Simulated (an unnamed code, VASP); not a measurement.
One calculation of Au, two programs

```
CELL_PARAMETERS angstrom
1.41131 -2.55593 0.00000
1.41131 2.55593 0.00000
0.00000 0.00000 4.89317
ATOMIC_POSITIONS crystal
Au 0.66533 0.33467 0.25000
Au 0.33467 0.66533 0.75000
```

Alike in both runs: task single point; functional PBE; k mesh 8 × 8 × 5; occupations gaussian, width 0.1 eV; no spin polarisation.

|  | VASP | unnamed code |
| --- | --- | --- |
| version | VASP 6.6.1 | unnamed code |
| potentials or method | VASP PAW PBE potentials, release 64 (Au) | scalar-relativistic, plane waves, PAW |
| plane-wave cutoff (eV) | 500 | 420 |
| valence electrons in the cell | 22 | 38 |

The unnamed code gave:

| Property | Result |
| --- | --- |
| gap on the k mesh at the Fermi level (eV) | none |
| pressure (GPa) | 3.4 |
| traceless stress, the component that is largest in VASP (GPa) | 1.56 |
| rms of the force components (eV/Å) | 0.008 |

**Question.** Estimate VASP's values.

**Answer.** gap on the k mesh at the Fermi level (eV): none; pressure (GPa): 3.1; traceless stress, the component that is largest in VASP (GPa): 1.54; rms of the force components (eV/Å): 0.008.

Atom by atom the forces differ by 0.000 eV/Å (rms over components). A gap of «none» marks a metal or a gap that the smearing closes. The functional is the same, so the differences come from potentials, cutoffs and numerics. VASP's potentials hold 22 valence electrons a cell and the unnamed code's 38, so a difference there can come from the potentials and not from the codes.

Spin-orbit coupling is off throughout.
